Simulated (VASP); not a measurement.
# Li3H2 (R32) in VASP: notebook

The runs below take Li3H2 through single point, relaxation of cell and atoms, with PBE.

All numbers are computed with VASP 6.6.1; they aren't measurements. Logs are shortened: lines on timing, memory, paths and dates and some standing lists are left out, and cuts for length are marked.

### Step 1. The cell of the first run

It takes space group R32 (No. 155, trigonal). The conventional cell has a = 4.805 Å, b = 4.805 Å, c = 7.604 Å, α = 90.00°, β = 90.00°, γ = 120.00°. Li (site symmetry 2) has 4 H at 2.02 to 2.05 Å and 4 Li at 2.54 to 2.68 Å within 2.7 Å. Within 2.8 Å of H (site symmetry 3) lie 6 Li at 2.02 to 2.05 Å and 4 H at 2.68 to 2.78 Å.

The cell was generated, and may not be a known phase.

### Step 2. Single point, PBE

Contents of INCAR:

```
PREC     = Accurate       # precision mode
ENCUT    = 750            # plane-wave cutoff, eV
EDIFF    = 1E-6           # SCF threshold, eV
ISMEAR   = 0              # smearing method
SIGMA    = 0.2            # smearing width, eV
LREAL    = False          # projectors in reciprocal space
LASPH    = True           # aspherical terms in the spheres
NELM     = 120            # most SCF steps
ALGO     = Normal         # electronic algorithm
ISIF     = 2              # what is computed and relaxed
LWAVE    = False          # write WAVECAR
LCHARG   = False          # write CHGCAR
GGA      = PE             # functional
NBANDS   = 14             # bands
GGA_COMPAT= False
```

Contents of KPOINTS:

```
regular mesh
0
Gamma
  5 5 5
```

Contents of POSCAR:

```
Li3H2
1.0
    2.4022569729      1.3869437121      2.5346986001
   -2.4022569729      1.3869437121      2.5346986001
    0.0000000000     -2.7738874178      2.5346986036
Li H
3 2
Direct
    0.3218572649      0.6781427351      0.0000000000
    0.0000000000      0.3218572649      0.6781427351
    0.6781427351      0.0000000000      0.3218572649
    0.1764658650      0.1764658650      0.1764658650
    0.8235341350      0.8235341350      0.8235341350
```

Potentials or basis: VASP PAW PBE potentials, release 64 (Li_sv, H).

On the command line:

```bash
cat potpaw_PBE.64/Li_sv/POTCAR potpaw_PBE.64/H/POTCAR > POTCAR
mpirun -np 1 vasp_std > vasp.out
```

OUTCAR:

```text
PREC = Accurate
   ENCUT = 750
   EDIFF = 1E-6
   ISMEAR = 0
   LREAL = False
   LASPH = True
   NELM = 120
   ISIF = 2
   GGA = PE

 ion  position               nearest neighbor table
   1  0.322  0.678  0.000-   2 2.54   3 2.54
   2  0.000  0.322  0.678-   3 2.54   1 2.54
   3  0.678  0.000  0.322-   2 2.54   1 2.54
   4  0.176  0.176  0.176-
   5  0.824  0.824  0.824-

  LATTYP: Found a trigonal (rhomboedric) cell.
 ALAT       =     3.7575455310
 COS(alpha) =     0.1825514694

  Lattice vectors:

 A1 = (   2.4022569729,   1.3869437121,   2.5346986001)
 A2 = (  -2.4022569729,   1.3869437121,   2.5346986001)
 A3 = (   0.0000000000,  -2.7738874178,   2.5346986036)

Analysis of symmetry for initial positions (statically):
=====================================================================
 Subroutine PRICEL returns:
 Original cell was already a primitive cell.

 Routine SETGRP: Setting up the symmetry group for a
 trigonal (rhombohedral) supercell.

 Subroutine GETGRP returns: Found  6 space group operations
 (whereof  6 operations were pure point group operations)
 out of a pool of 12 trial point group operations.

The static configuration has the point symmetry D_3 .

Analysis of symmetry for dynamics (positions and initial velocities):
=====================================================================
 Subroutine PRICEL returns:
 Original cell was already a primitive cell.

 Routine SETGRP: Setting up the symmetry group for a
 trigonal (rhombohedral) supercell.

 Subroutine GETGRP returns: Found  6 space group operations
 (whereof  6 operations were pure point group operations)
 out of a pool of 12 trial point group operations.

The dynamic configuration has the point symmetry D_3 .

 Subroutine INISYM returns: Found  6 space group operations
 (whereof  6 operations are pure point group operations),
 and found     1 'primitive' translations

----------------------------------------------------------------------------------------

                                     Primitive cell

  volume of cell :      50.6706

  direct lattice vectors                    reciprocal lattice vectors
     2.402256973  1.386943712  2.534698600     0.208137600  0.120168299  0.131508075
    -2.402256973  1.386943712  2.534698600    -0.208137600  0.120168299  0.131508075
     0.000000000 -2.773887418  2.534698604     0.000000000 -0.240336598  0.131508075

  length of vectors
     3.757545531  3.757545531  3.757545531     0.273963600  0.273963600  0.273963600

  position of ions in fractional coordinates (direct lattice)
     0.321857265  0.678142735  1.000000000
     1.000000000  0.321857265  0.678142735
     0.678142735  0.000000000  0.321857265
     0.176465865  0.176465865  0.176465865
     0.823534135  0.823534135  0.823534135

  ion indices of the primitive-cell ions
   primitive index   ion index
                 1           1
                 2           2
                 3           3
                 4           4
                 5           5

----------------------------------------------------------------------------------------

 KPOINTS: regular mesh

Automatic generation of k-mesh.
 Grid dimensions read from file:
 generate k-points for:    5    5    5

 Generating k-lattice:

  Cartesian coordinates                     Fractional coordinates (reciprocal lattice)
     0.041627520  0.024033660  0.026301615     0.200000000  0.000000000  0.000000000
    -0.041627520  0.024033660  0.026301615     0.000000000  0.200000000  0.000000000
     0.000000000 -0.048067320  0.026301615    -0.000000000 -0.000000000  0.200000000

  Length of vectors
     0.054792720  0.054792720  0.054792720

  Shift w.r.t. Gamma in fractional coordinates (k-lattice)
     0.000000000  0.000000000  0.000000000

 Subroutine IBZKPT returns following result:
 ===========================================

 Found     19 irreducible k-points:

 Following reciprocal coordinates:
            Coordinates               Weight
  0.000000  0.000000  0.000000      1.000000
  0.200000 -0.000000  0.000000      6.000000
  0.400000  0.000000  0.000000      6.000000
  0.200000  0.200000  0.000000      6.000000
  0.400000  0.200000  0.000000     12.000000
 -0.400000  0.200000 -0.000000     12.000000
[... 11 lines left out ...]
  0.400000  0.400000  0.400000      2.000000
 -0.400000  0.400000  0.400000      6.000000
   k-points           NKPTS =     19   k-points in BZ     NKDIM =     19   number of bands    NBANDS=     14
   number of dos      NEDOS =    301   number of ions     NIONS =      5
   total plane-waves  NPLWV =  46656
   dimension x,y,z NGX =    36 NGY =   36 NGZ =   36
   dimension x,y,z NGXF=    72 NGYF=   72 NGZF=   72
   ions per type =               3   2
   NGX,Y,Z   is equivalent  to a cutoff of  15.93, 15.93, 15.93 a.u.
   NGXF,Y,Z  is equivalent  to a cutoff of  31.86, 31.86, 31.86 a.u.
 SYSTEM =  unknown system
   PREC   = accura    normal or accurate (medium, high low for compatibility)
   ISTART =      0    job   : 0-new  1-cont  2-samecut
   ICHARG =      2    charge: 1-file 2-atom 10-const
   ISPIN  =      1    spin polarized calculation?
   LNONCOLLINEAR =      F non collinear calculations
   LSORBIT =      F    spin-orbit coupling
   LASPH  =      T    aspherical Exc in radial PAW
   ENCUT  =  750.0 eV  55.12 Ry    7.42 a.u.   8.39  8.39  8.39*2*pi/ulx,y,z
   NELM   =    120;   NELMIN=  2; NELMDL= -5     # of ELM steps
   EDIFF  = 0.1E-05   stopping-criterion for ELM
   LREAL  =      F    real-space projection
   EDIFFG = 0.1E-04   stopping-criterion for IOM
   NSW    =      0    number of steps for IOM
   IBRION =     -1    ionic relax: 0-MD 1-quasi-New 2-CG
   NFREE  =      0    steps in history (QN), initial steepest desc. (CG)
   ISIF   =      2    stress and relaxation
   ISYM   =      2    0-nonsym 1-usesym 2-fastsym
   POTIM  = 0.5000    time-step for ionic-motion
   TEBEG  =    0.0;   TEEND  =   0.0 temperature during run
   PSTRESS=    0.0 pullay stress
   NELECT =      11.0000    total number of electrons
   NUPDOWN=      -1.0000    fix difference up-down
   EMIN   =  10.00;   EMAX   =-10.00  energy-range for DOS
   EFERMI =   0.00;   METHOD = LEGACY
   ISMEAR =     0;   SIGMA  =   0.20  broadening in eV -4-tet -1-fermi 0-gaus
   EFERMI_NEDOS =   21; number of points for ismear=-14 and -15
   IALGO  =     38    algorithm
   IMIX   =      4    mixing-type and parameters
     AMIX     =   0.40;   BMIX     =  1.00
     AMIX_MAG =   1.60;   BMIX_MAG =  1.00
  volume/ion in A,a.u.               =      10.13        68.39
  Fermi-wavevector in a.u.,A,eV,Ry     =   0.983906  1.859313 13.171415  0.968072
  Thomas-Fermi vector in A             =   2.115099
   LORBIT       =      0    0 simple, 1 ext, 2 COOP (PROOUT), +10 PAW based schemes
   GGA     = PE    functional components
   LHFCALC =     F    Hartree Fock is set to
   AEXX    =    0.0000 exact exchange contribution
   IVDW    =     0    specifies the selected vdW correction
   LEPSILON=     F    determine dielectric tensor
   LRPA    =     F    only Hartree local field effects (RPA)
 non-spin polarized calculation
 Gauss-broadening in eV      SIGMA  =   0.20
  energy-cutoff  :      750.00
  volume of cell :       50.67
 maximum number of plane-waves:      2384
 NGX is ok and might be reduce to    36

 number of electron      11.0000000 magnetization

 Free energy of the ion-electron system (eV)
  ---------------------------------------------------
  ext. energy  EPLUGINS =         0.00000000
  ---------------------------------------------------
  free energy    TOTEN  =       -13.29765268 eV

  energy without entropy =      -13.27312724  energy(sigma->0) =      -13.28538996

 E-fermi :   2.0522     XC(G=0):  -8.0979

 val. band max:        2.0099224254   @ k =  -0.4000   0.2000   0.2000
 cond. band min:       2.0793902362   @ k =  -0.2000   0.2000   0.2000
 fundamental gap:      0.0694678108
 Fermi energy:         2.0522442238

 k-point     1 :       0.0000    0.0000    0.0000
  band No.  band energies     occupation
      1     -44.7780      2.00000
      2     -44.7022      2.00000
      3     -44.7022      2.00000
      4      -4.9962      2.00000
      5      -0.3580      2.00000
      6       4.2112      0.00000
      7       5.5529      0.00000
      8       5.5529      0.00000
      9       7.1125      0.00000
     10       7.1125      0.00000
     11       9.8115      0.00000
     12      10.2883      0.00000
     13      13.6531      0.00000
     14      13.6531      0.00000

 k-point     2 :       0.2000   -0.0000    0.0000
  band No.  band energies     occupation
      1     -44.7711      2.00000
      2     -44.7132      2.00000
      3     -44.6974      2.00000
      4      -4.7382      2.00000
      5      -0.9681      2.00000
      6       3.4496      0.00000
      7       5.6362      0.00000
      8       5.7136      0.00000
      9       7.7492      0.00000
     10       8.0625      0.00000
     11       8.9558      0.00000
     12      11.4471      0.00000
     13      12.8993      0.00000
     14      13.4828      0.00000
[... 258 lines left out ...]
      1     -44.7357      2.00000
      2     -44.7315      2.00000
      3     -44.7104      2.00000
      4      -3.4812      2.00000
      5      -1.6612      2.00000
      6       3.1449      0.00000
      7       3.2110      0.00000
      8       4.7342      0.00000
      9       4.8631      0.00000
     10       7.1945      0.00000
     11       7.5742      0.00000
     12      11.8641      0.00000
     13      15.7752      0.00000
     14      16.2754      0.00000

 k-point    19 :      -0.4000    0.4000    0.4000
  band No.  band energies     occupation
      1     -44.7308      2.00000
      2     -44.7263      2.00000
      3     -44.7205      2.00000
      4      -3.1087      2.00000
      5      -2.1115      2.00000
      6       2.0857      0.81275
      7       4.0073      0.00000
      8       4.1776      0.00000
      9       4.9283      0.00000
     10       8.0912      0.00000
     11       8.4365      0.00000
     12      13.2646      0.00000
     13      14.7433      0.00000
     14      17.3195      0.00000

------------------------ aborting loop because EDIFF is reached ----------------------------------------

  FORCE on cell =-STRESS in cart. coord.  units (eV):
  Direction    XX          YY          ZZ          XY          YZ          ZX
  --------------------------------------------------------------------------------------
  -------------------------------------------------------------------------------------
  Total       -0.0379310     -0.0379310     -0.0417525      0.0000000     -0.0000000      0.0000000
  in kB       -1.1993577     -1.1993577     -1.3201936      0.0000000     -0.0000000      0.0000000
  external PRESSURE =      -1.2396363 kB  Pullay stress =       0.0000000 kB

 VOLUME and BASIS-vectors are now :
 -----------------------------------------------------------------------------
  energy-cutoff  :      750.00
  volume of cell :       50.67
      direct lattice vectors                 reciprocal lattice vectors
     2.402256973  1.386943712  2.534698600     0.208137600  0.120168299  0.131508075
    -2.402256973  1.386943712  2.534698600    -0.208137600  0.120168299  0.131508075
     0.000000000 -2.773887418  2.534698604     0.000000000 -0.240336598  0.131508075

 POSITION                                       TOTAL-FORCE (eV/Angst)
 -----------------------------------------------------------------------------------
     -0.85589      1.38694      2.53470        -0.009211      0.000000      0.000000
     -0.77318     -1.43469      2.53470         0.004606     -0.007977      0.000000
      1.62907      0.04775      2.53470         0.004606      0.007977     -0.000000
      0.00000      0.00000      1.34186         0.000000      0.000000      0.003069
      0.00000      0.00000      6.26223         0.000000     -0.000000     -0.003069
 -----------------------------------------------------------------------------------
    total drift:                                0.000000     -0.000000      0.000000

  FREE ENERGIE OF THE ION-ELECTRON SYSTEM (eV)
  ---------------------------------------------------
  free  energy   TOTEN  =       -13.2976526813 eV

  energy  without entropy=      -13.2731272363  energy(sigma->0) =      -13.28538996
```

Run time: 18 s. Hardware: 1 thread of Intel Xeon 8481C, shared host; peak memory 0.2 GiB.

Results:

```
Free energy            : -13.2977 eV
Pressure               : -0.1 GPa
Largest force          : 0.009 eV/Å
Band gap on the k mesh : zero (an odd number of electrons rules out a gap without spin polarisation)
```

Forces on the atoms (eV/Å):
```
Li  -0.009  0.000  0.000
Li   0.005 -0.008  0.000
Li   0.005  0.008  0.000
H    0.000  0.000  0.003
H    0.000  0.000 -0.003
```

Levels at points of the mesh, in eV from the Fermi level:
```
           k point  band 3  band 4  band 5  band 6  band 7  band 8
(0.00, 0.00, 0.00)  -46.75   -7.05   -2.41    2.16    3.50    3.50
```

### Step 3. Relaxation of cell and atoms, PBE

This run uses another cell than the first one, of 8.46 Å³/atom.

Contents of INCAR:

```
SYSTEM = Li3H2
PREC = Accurate
ENCUT = 750
EDIFF = 1E-7
ISMEAR = 0
SIGMA = 0.2
LREAL = .FALSE.
LASPH = .TRUE.
NELM = 120
ALGO = Normal
ISIF = 3
LWAVE = .FALSE.
LCHARG = .FALSE.
GGA = PE
IBRION = 2
NSW = 36
EDIFFG = -0.08
GGA_COMPAT = .FALSE.
NELMIN = 4
```

Contents of KPOINTS:

```
Automatic mesh
0
G
  5 5 5
  0 0 0
```

Contents of POSCAR:

```
Li3H2
1.0
    2.4786572400      1.4310534300      1.9867558500
   -2.4786572400      1.4310534300      1.9867558500
    0.0000000000     -2.8621068500      1.9867558500
Li H
3 2
Direct
    0.2467715700      0.7532284300      0.0000000000
    0.0000000000      0.2467715700      0.7532284300
    0.7532284300      0.0000000000      0.2467715700
    0.2578843500      0.2578843500      0.2578843500
    0.7421156500      0.7421156500      0.7421156500
```

Potentials or basis: VASP PAW PBE potentials, release 64 (Li_sv, H).

On the command line:

```bash
cat potpaw_PBE.64/Li_sv/POTCAR potpaw_PBE.64/H/POTCAR > POTCAR
mpirun -np 1 vasp_std > vasp.out
```

It took 1.7 min on 1 thread of Intel Xeon 8481C, shared host; peak memory 0.17 GiB.

It converged, with:

```yaml
Free_energy: -13.2833 eV
Relaxed_volume: 10.04 Å³/atom
Relaxed_cell: a = 3.746 Å, b = 3.746 Å, c = 3.746 Å, α = 79.41°, β = 79.41°, γ = 79.41°
Space_group_after_relaxing_to_0.1_Å: R32 (No. 155)
Energy_gained_by_relaxing: 405.9 meV/atom
Ionic_steps: 15
Pressure_after_relaxing: 0.1 GPa
Largest_force_after_relaxing: 0.038 eV/Å
Band_gap_on_the_k_mesh: zero (an odd number of electrons rules out a gap without spin polarisation)
```

Forces on the atoms (eV/Å):
```
Li   0.006  0.000  0.000
Li  -0.003  0.005  0.000
Li  -0.003 -0.005  0.000
H    0.000  0.000 -0.038
H    0.000  0.000  0.038
```

Stress tensor (GPa, compression positive):
```
 0.27  0.00  0.00
 0.00  0.27  0.00
 0.00  0.00 -0.19
```

Step by step:
```
step  energy change (eV)  largest force (eV/Å)  pressure (GPa)  volume (Å³)
   1              0.0000                1.3192           10.16        42.28
   2             -0.4723                0.8342            5.76        45.65
   3             -1.1182                0.6905           -0.85        54.96
   4             -1.1273                0.0377           -5.14        77.00
   5             -1.2886                0.3586           -3.84        66.08
   6             -1.6790                0.1594           -4.39        65.94
   7             -1.6888                0.1291           -4.44        65.85
   8             -1.8569                0.2103           -2.79        58.81
   9             -1.9326                0.2996           -0.42        52.54
  10             -1.9358                0.3268            0.43        50.86
  11             -1.9786                0.2625            0.54        49.96
  12             -2.0148                0.0520            1.67        47.79
  13             -2.0175                0.0978            1.26        48.32
  14             -2.0177                0.0836            1.34        48.21
  15             -2.0294                0.0379            0.12        50.18
```

Final structure:
```
CELL_PARAMETERS angstrom
2.39324 1.38174 2.52928
-2.39324 1.38174 2.52928
0.00000 -2.76348 2.52928
ATOMIC_POSITIONS crystal
Li 0.32138 0.67862 0.00000
Li 0.00000 0.32138 0.67862
Li 0.67862 0.00000 0.32138
H 0.17871 0.17871 0.17871
H 0.82129 0.82129 0.82129
```

Levels at points of the mesh, in eV from the Fermi level:
| k point | band 2 | band 3 | band 4 | band 5 | band 6 | band 7 | band 8 | band 9 |
| --- | --- | --- | --- | --- | --- | --- | --- | --- |
| (0.00, 0.00, 0.00) | -46.76 | -46.76 | -7.09 | -2.46 | 2.21 | 3.49 | 3.49 | 5.09 |

Caveat: the k points lie up to 0.35 Å⁻¹ apart in the final cell, too coarse for converged energies and pressures of a metal; the volume moved by over 15 % at a fixed basis, so the end points are rough; the relaxation stopped at a loose force limit of 0.08 eV/Å, so its end isn't a converged minimum.

The gap in the log of VASP goes by the Fermi energy; the results here count the filled bands.